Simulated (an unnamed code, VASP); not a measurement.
# One calculation of ZrS, two programs

The input INCAR:

```
SYSTEM = ZrS
PREC = Accurate
ENCUT = 520
EDIFF = 1E-7
ISMEAR = 0
SIGMA = 0.15
LREAL = .FALSE.
LASPH = .TRUE.
NELM = 80
ALGO = Normal
ISIF = 2
LWAVE = .FALSE.
LCHARG = .TRUE.
GGA = PS
LELF = .TRUE.
LVHAR = .TRUE.
NBANDS = 16
```

Contents of KPOINTS:

```
regular mesh
0
G
  16 16 16
  0 0 0
```

Contents of POSCAR:

```
ZrS
1.0
    0.0000000000      2.6721415298      2.6721415298
    2.6721415298      0.0000000000      2.6721415298
    2.6721415298      2.6721415298      0.0000000000
Zr S
1 1
Direct
    0.0000000000      0.0000000000      0.0000000000
    0.5000000000      0.5000000000      0.5000000000
```

Input for the unnamed code:

```yaml
crystal:
  lattice:
    - [0.0, 2.6721415298, 2.6721415298]
    - [2.6721415298, 0.0, 2.6721415298]
    - [2.6721415298, 2.6721415298, 0.0]
  atoms:
    - { symbol: Zr, position: [0.0, 0.0, 0.0] }
    - { symbol: S, position: [0.5, 0.5, 0.5] }
basis:
  ecutwfc: 420
kpoints:
  mp_grid: { grid: [16, 16, 16] }
hamiltonian:
  xc: pbesol
  pseudopotentials: { kind: paw, paw: { folder: soft_1 } }
scf:
  occupations: { method: gaussian, width: 0.15 }
output:
  forces: true
  stress: true
  eigenvalues: true
  write_density: true
  write_potential: true
  elf: true
  volumetric_format: npy
```

Alike in both runs: task single point; functional PBEsol; k mesh 16 × 16 × 16; occupations gaussian, width 0.15 eV; no spin polarisation.

```csv
,VASP,unnamed code
version,VASP 6.6.1,unnamed code
potentials or method,"VASP PAW PBE potentials, release 64 (Zr_sv, S)","scalar-relativistic, plane waves, PAW"
plane-wave cutoff (eV),520,420
valence electrons in the cell,18,18
```

VASP gave:

* gap on the k mesh at the Fermi level (eV): none
* pressure (GPa): -11.9

Q: What did the unnamed code give for the same quantities?

A: gap on the k mesh at the Fermi level (eV): none; pressure (GPa): -12.0.

VASP's potentials were made for PBE, not for PBEsol, and the unnamed code warns of the same on its side. A gap of «none» marks a metal or a gap that the smearing closes.

Cost of the runs:

- unnamed code: 13 s of wall time on 1 thread of an Arm Neoverse N1, started by `dft run input.yaml --threads 1 --pin off --max-ram 2048MiB --backend cpu --events-out ev --progress --plain --runs-dir out`.

Each run was timed once on a host shared with other jobs, which can slow it. A run may also have computed things that aren't shown. The unnamed code was a development build. These times show the scale of the cost.
